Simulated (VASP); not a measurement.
Write the native input for VASP 6.6.1 that does the following.

| Item | Value |
| --- | --- |
| Task | single point |
| Functional | PBE |
| Potentials or basis | VASP PAW PBE potentials, release 64 (Pb_d, S) |
| Cutoff | 500 eV |
| k mesh | 6 × 6 × 6 |
| Occupations | fermi-dirac, width 0.2 eV |
| Spin | no spin polarisation |
| Dipole correction | no |
| Further INCAR settings | ALGO = Normal; EDIFF = 1e-06; NBANDS = 20 |

The structure of PbS2 lies in POSCAR:

```
PbS2
1.0
    1.9156248489      1.1059865221      5.4056713763
   -1.9156248489      1.1059865221      5.4056713763
    0.0000000000     -2.2119730443      5.4056713763
Pb S
1 2
Direct
   -0.0012367131     -0.0012367131     -0.0012367131
    0.4378043362      0.4378043362      0.4378043362
    0.2300990436      0.2300990436      0.2300990436
```

One way to write it, as run:

INCAR

```
SYSTEM = PbS2
PREC = Accurate
ENCUT = 500
EDIFF = 1E-6
ISMEAR = -1
SIGMA = 0.2
LREAL = .FALSE.
LASPH = .TRUE.
NELM = 120
ALGO = Normal
ISIF = 2
LWAVE = .FALSE.
LCHARG = .FALSE.
GGA = PE
NBANDS = 20
GGA_COMPAT = .FALSE.
```

KPOINTS

```
Automatic mesh
0
G
  6 6 6
  0 0 0
```

Potentials or basis: VASP PAW PBE potentials, release 64 (Pb_d, S).

The run is started by

```console
$ cat potpaw_PBE.64/Pb_d/POTCAR potpaw_PBE.64/S/POTCAR > POTCAR
$ mpirun -np 1 vasp_std > vasp.out
```

Results of the run:

- Pressure: 3.1 GPa
- Largest force: 0.265 eV/Å
- Band gap on the k mesh: zero (bands 13 and 14 overlap by 1.11 eV)

Caveat: the cell stands under pressure; spin-orbit coupling is left out, which moves the levels of the heavy elements.

It took 94 s on 1 thread of Intel(R) Xeon(R) Processor (Emerald Rapids), with other jobs on the host, peak memory 0.31 GiB.
